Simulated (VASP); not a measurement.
The system is Ti.

```
Ti
1.0
    -1.64100    1.64100    1.64100
     1.64100   -1.64100    1.64100
     1.64100    1.64100   -1.64100
Ti
1
Direct
  0.00000 0.00000 0.00000
```

This isn't the form of Ti at room conditions, which is hcp.

| Item | Value |
| --- | --- |
| Program | VASP 6.6.1 |
| Task | relaxation of cell and atoms |
| Functional | LDA |
| Potentials or basis | VASP PAW LDA potentials, release 64 (Ti_sv) |
| Cutoff | 500 eV |
| k mesh | 8 × 8 × 8 |
| Occupations | gaussian, width 0.1 eV |
| Spin | no spin polarisation |

At the start: pressure -11.0 GPa; volume 17.68 Å³/atom.

Question: Where does the relaxation end?

Answer: Over 3 steps the energy falls by 66.8 meV/atom and the volume is 15.89 Å³/atom (-10.1 %); space group Im-3m (No. 229, to 0.1 Å) before and after.

Step by step:
| step | energy change (eV) | largest force (eV/Å) | pressure (GPa) | volume (Å³) |
| --- | --- | --- | --- | --- |
| 1 | 0.0000 | 0.0000 | -11.01 | 17.68 |
| 2 | -0.0326 | 0.0000 | 10.27 | 14.75 |
| 3 | -0.0668 | 0.0000 | -0.09 | 15.89 |

Final structure:
```cif
data_structure
_symmetry_space_group_name_H-M 'P 1'
_symmetry_Int_Tables_number 1
_cell_length_a 2.7430
_cell_length_b 2.7430
_cell_length_c 2.7430
_cell_angle_alpha 109.471
_cell_angle_beta 109.471
_cell_angle_gamma 109.471
_cell_volume 15.89
loop_
_atom_site_label
_atom_site_type_symbol
_atom_site_fract_x
_atom_site_fract_y
_atom_site_fract_z
_atom_site_occupancy
Ti1 Ti 0.00000 0.00000 0.00000 1
```

Cost: the LDA cell relaxation behind this needed 10 s of wall time on one MPI rank of Intel Xeon (Emerald Rapids). Launch command: `mpirun -np 1 vasp_std > vasp.out`. The host was shared, so the time is rough.
